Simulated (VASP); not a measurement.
# LaTe (Fm-3m) in VASP: a series of runs, part 2 of 3

VASP 6.6.1. Earlier steps stand in the parts before.

### Step 4. Electric field gradients, LDA (33.77 Å³/atom)

This run uses another cell than the first one, of 33.77 Å³/atom.

Input file INCAR:

```
  ALGO = Normal
  EDIFF = 1E-8
  ENCUT = 520
  ISIF = 2
  ISMEAR = -1
  LASPH = T
  LCHARG = F
  LEFG = T
  LREAL = F
  LWAVE = F
  NBANDS = 16
  NELM = 100
  PREC = Accurate
  SIGMA = 0.08
```

Input file KPOINTS:

```
k-points
0
Gamma
  10 10 10
```

Input file POSCAR:

```
LaTe
1.0
    0.0000000000      3.2322655204      3.2322655204
    3.2322655204      0.0000000000      3.2322655204
    3.2322655204      3.2322655204      0.0000000000
La Te
1 1
Direct
    0.0000000000      0.0000000000      0.0000000000
    0.5000000000      0.5000000000      0.5000000000
```

Potentials or basis: VASP PAW LDA potentials, release 64 (La, Te).

Launch:

```bash
$ cat potpaw_LDA.64/La/POTCAR potpaw_LDA.64/Te/POTCAR > POTCAR
$ mpirun -np 1 vasp_std > vasp.out
```

OUTCAR:

```text
EDIFF = 1E-8
   ENCUT = 520
   ISIF = 2
   ISMEAR = -1
   LASPH = T
   LREAL = F
   NELM = 100
   PREC = Accurate

 ion  position               nearest neighbor table
   1  0.000  0.000  0.000-   2 3.23   2 3.23   2 3.23   2 3.23   2 3.23   2 3.23
   2  0.500  0.500  0.500-   1 3.23   1 3.23   1 3.23   1 3.23   1 3.23   1 3.23

  LATTYP: Found a face centered cubic cell.
 ALAT       =     6.4645310408

  Lattice vectors:

 A1 = (   0.0000000000,   3.2322655204,   3.2322655204)
 A2 = (   3.2322655204,   0.0000000000,   3.2322655204)
 A3 = (   3.2322655204,   3.2322655204,   0.0000000000)

Analysis of symmetry for initial positions (statically):
=====================================================================
 Subroutine PRICEL returns:
 Original cell was already a primitive cell.

 Routine SETGRP: Setting up the symmetry group for a
 face centered cubic supercell.

 Subroutine GETGRP returns: Found 48 space group operations
 (whereof 48 operations were pure point group operations)
 out of a pool of 48 trial point group operations.

The static configuration has the point symmetry O_h .

Analysis of symmetry for dynamics (positions and initial velocities):
=====================================================================
 Subroutine PRICEL returns:
 Original cell was already a primitive cell.

 Routine SETGRP: Setting up the symmetry group for a
 face centered cubic supercell.

 Subroutine GETGRP returns: Found 48 space group operations
 (whereof 48 operations were pure point group operations)
[... 159 lines left out ...]
      1     -25.2884      2.00000
      2      -8.9902      2.00000
      3      -8.9902      2.00000
      4      -8.9902      2.00000
      5      -4.2555      2.00000
      6       5.7480      2.00000
[... 433 lines left out ...]
      3      -9.0846      2.00000
      4      -9.0741      2.00000
      5      -3.7549      2.00000
      6       3.8572      2.00000
[... 8 lines left out ...]
     15       9.4311      0.00000
     16       9.5781      0.00000

 [... further k-points ...]

------------------------ aborting loop because EDIFF is reached ----------------------------------------

  FORCE on cell =-STRESS in cart. coord.  units (eV):
  Direction    XX          YY          ZZ          XY          YZ          ZX
  --------------------------------------------------------------------------------------
  -------------------------------------------------------------------------------------
  Total       -1.3399655     -1.3399655     -1.3399655      0.0000000     -0.0000000      0.0000000
  in kB      -31.7872625    -31.7872625    -31.7872625      0.0000000     -0.0000000      0.0000000
  external PRESSURE =     -31.7872625 kB  Pullay stress =       0.0000000 kB

 VOLUME and BASIS-vectors are now :
 -----------------------------------------------------------------------------
  energy-cutoff  :      520.00
  volume of cell :       67.54
      direct lattice vectors                 reciprocal lattice vectors
     0.000000000  3.232265520  3.232265520    -0.154690262  0.154690262  0.154690262
     3.232265520  0.000000000  3.232265520     0.154690262 -0.154690262  0.154690262
     3.232265520  3.232265520  0.000000000     0.154690262  0.154690262 -0.154690262

 POSITION                                       TOTAL-FORCE (eV/Angst)
 -----------------------------------------------------------------------------------
      0.00000      0.00000      0.00000         0.000000      0.000000      0.000000
      3.23227      3.23227      3.23227        -0.000000     -0.000000     -0.000000
 -----------------------------------------------------------------------------------
    total drift:                                0.000000      0.000000      0.000000

  FREE ENERGIE OF THE ION-ELECTRON SYSTEM (eV)
  ---------------------------------------------------
  free  energy   TOTEN  =       -12.6003891246 eV

  energy  without entropy=      -12.5672132503  energy(sigma->0) =      -12.58380119

 Electric field gradients (V/A^2)
---------------------------------------------------------------------
 ion       V_xx      V_yy      V_zz      V_xy      V_xz      V_yz
---------------------------------------------------------------------
   1       0.000     0.000    -0.000     0.000     0.000     0.000
   2       0.000    -0.000     0.000    -0.000    -0.000    -0.000
---------------------------------------------------------------------

 Electric field gradients after diagonalization (V/A^2)
 (convention: |V_zz| > |V_xx| > |V_yy|)
----------------------------------------------------------------------
 ion       V_xx      V_yy      V_zz     asymmetry (V_yy - V_xx)/ V_zz
----------------------------------------------------------------------
   1      -0.000    -0.000     0.000       0.000
   2       0.000     0.000    -0.000       0.000
----------------------------------------------------------------------

           NMR quadrupolar parameters

 Cq : quadrupolar parameter    Cq=e*Q*V_zz/h
 eta: asymmetry parameters     (V_yy - V_xx)/ V_zz
 Q  : nuclear electric quadrupole moment in mb (millibarn)
----------------------------------------------------------------------
 ion       Cq(MHz)       eta       Q (mb)
----------------------------------------------------------------------
   1       0.000       0.000       1.000
   2      -0.000       0.000       1.000
----------------------------------------------------------------------
```

Wall time 42 s (1 thread of Intel Xeon 8481C, shared host); peak memory 0.22 GiB.

What came out:

- Free energy: -12.6004 eV
- Pressure: -3.2 GPa
- Band gap on the k mesh: zero (an odd number of electrons rules out a gap without spin polarisation)
- Largest electric field gradient by atom: under 0.05 V/Å² on every atom

Caveat: the cell stands under tension; spin-orbit coupling is left out, which moves the levels of the heavy elements; an odd number of electrons without spin polarisation forces a metal; a magnetic or distorted state may lie lower.

### Step 5. Electric field gradients, LDA (34.43 Å³/atom)

This run uses another cell than the first one, of 34.43 Å³/atom.

Input file INCAR:

```
SYSTEM = LaTe
PREC = Accurate
ENCUT = 520
EDIFF = 1E-8
ISMEAR = -1
SIGMA = 0.08
LREAL = .FALSE.
LASPH = .TRUE.
NELM = 80
ALGO = Normal
ISIF = 2
LWAVE = .FALSE.
LCHARG = .FALSE.
LEFG = .TRUE.
NBANDS = 16
```

Input file KPOINTS:

```
regular mesh
0
G
  10 10 10
  0 0 0
```

Input file POSCAR:

```
LaTe
1.0
    0.0000000000      3.2532548457      3.2532548457
    3.2532548457      0.0000000000      3.2532548457
    3.2532548457      3.2532548457      0.0000000000
La Te
1 1
Direct
    0.0000000000      0.0000000000      0.0000000000
    0.5000000000      0.5000000000      0.5000000000
```

Potentials or basis: VASP PAW LDA potentials, release 64 (La, Te).

Launch:

```bash
$ cat potpaw_LDA.64/La/POTCAR potpaw_LDA.64/Te/POTCAR > POTCAR
$ mpirun -np 1 vasp_std > vasp.out
```

OUTCAR:

```text
SYSTEM = LaTe
   PREC = Accurate
   ENCUT = 520
   EDIFF = 1E-8
   ISMEAR = -1
   LREAL = .FALSE.
   LASPH = .TRUE.
   NELM = 80
   ISIF = 2

 ion  position               nearest neighbor table
   1  0.000  0.000  0.000-   2 3.25   2 3.25   2 3.25   2 3.25   2 3.25   2 3.25
   2  0.500  0.500  0.500-   1 3.25   1 3.25   1 3.25   1 3.25   1 3.25   1 3.25

  LATTYP: Found a face centered cubic cell.
 ALAT       =     6.5065096914

  Lattice vectors:

 A1 = (   0.0000000000,   3.2532548457,   3.2532548457)
 A2 = (   3.2532548457,   0.0000000000,   3.2532548457)
 A3 = (   3.2532548457,   3.2532548457,   0.0000000000)

Analysis of symmetry for initial positions (statically):
[... 668 lines left out ...]
  energy  without entropy=      -12.5361926012  energy(sigma->0) =      -12.55322463

 Electric field gradients (V/A^2)
---------------------------------------------------------------------
 ion       V_xx      V_yy      V_zz      V_xy      V_xz      V_yz
---------------------------------------------------------------------
   1      -0.000    -0.000     0.000     0.000     0.000     0.000
   2      -0.000     0.000    -0.000    -0.000    -0.000    -0.000
---------------------------------------------------------------------

 Electric field gradients after diagonalization (V/A^2)
 (convention: |V_zz| > |V_xx| > |V_yy|)
----------------------------------------------------------------------
 ion       V_xx      V_yy      V_zz     asymmetry (V_yy - V_xx)/ V_zz
----------------------------------------------------------------------
   1      -0.000    -0.000     0.000       0.000
   2       0.000     0.000    -0.000       0.000
----------------------------------------------------------------------

           NMR quadrupolar parameters

 Cq : quadrupolar parameter    Cq=e*Q*V_zz/h
 eta: asymmetry parameters     (V_yy - V_xx)/ V_zz
 Q  : nuclear electric quadrupole moment in mb (millibarn)
----------------------------------------------------------------------
 ion       Cq(MHz)       eta       Q (mb)
----------------------------------------------------------------------
   1       0.000       0.000       1.000
   2      -0.000       0.000       1.000
----------------------------------------------------------------------
```

OSZICAR:

```text
N       E                     dE             d eps       ncg     rms          rms(c)
DAV:   1     0.136623855162E+03    0.13662E+03   -0.57456E+03  1504   0.122E+03
DAV:   2     0.326744907417E+01   -0.13336E+03   -0.11986E+03  1880   0.188E+02
DAV:   3    -0.117401619820E+02   -0.15008E+02   -0.14692E+02  2088   0.977E+01
DAV:   4    -0.126378624391E+02   -0.89770E+00   -0.89371E+00  2680   0.191E+01
DAV:   5    -0.126553125426E+02   -0.17450E-01   -0.17417E-01  1920   0.236E+00    0.355E+00
DAV:   6    -0.125843145778E+02    0.70998E-01   -0.31904E-01  2376   0.459E+00    0.234E+00
DAV:   7    -0.125735203963E+02    0.10794E-01   -0.19698E-02  2168   0.849E-01    0.124E+00
DAV:   8    -0.125704788055E+02    0.30416E-02   -0.89951E-03  2480   0.467E-01    0.120E-01
DAV:   9    -0.125702925141E+02    0.18629E-03   -0.27944E-03  2488   0.302E-01    0.523E-02
DAV:  10    -0.125702545225E+02    0.37992E-04   -0.23278E-04  2608   0.123E-01    0.340E-02
DAV:  11    -0.125702582762E+02   -0.37537E-05   -0.44788E-05  2776   0.438E-02    0.884E-03
DAV:  12    -0.125702566689E+02    0.16073E-05   -0.94713E-06  2584   0.233E-02    0.296E-03
DAV:  13    -0.125702566723E+02   -0.34277E-08   -0.43931E-07  2712   0.460E-03    0.738E-04
DAV:  14    -0.125702566614E+02    0.10900E-07   -0.11711E-07  2368   0.168E-03    0.462E-04
DAV:  15    -0.125702566603E+02    0.10868E-08   -0.62421E-09  1584   0.731E-04
   1 F= -.12570257E+02 E0= -.12553225E+02  d E =-.340641E-01
```

stdout:

```text
POSCAR found type information on POSCAR LaTe
 POSCAR found :  2 types and       2 ions
 scaLAPACK will be used
 LDA part: xc-table for (Slater(with rela. corr.)+CA(PZ))
 , standard interpolation
 POSCAR, INCAR and KPOINTS ok, starting setup
 FFT: planning ... GRIDC
 FFT: planning ... GRID_SOFT
 FFT: planning ... GRID
 WAVECAR not read
 entering main loop
ion   1

ion   2
```

Run time: 52 s. Hardware: 1 thread of Intel Xeon 8481C, shared host; peak memory 0.22 GiB.

What came out:

```
Free energy                             : -12.5703 eV
Pressure                                : -4.1 GPa
Band gap on the k mesh                  : zero (an odd number of electrons rules out a gap without spin polarisation)
Largest electric field gradient by atom : under 0.05 V/Å² on every atom
```

Caveat: the cell stands under tension; spin-orbit coupling is left out, which moves the levels of the heavy elements; an odd number of electrons without spin polarisation forces a metal; a magnetic or distorted state may lie lower.

(Continued in part 3 of 3.)
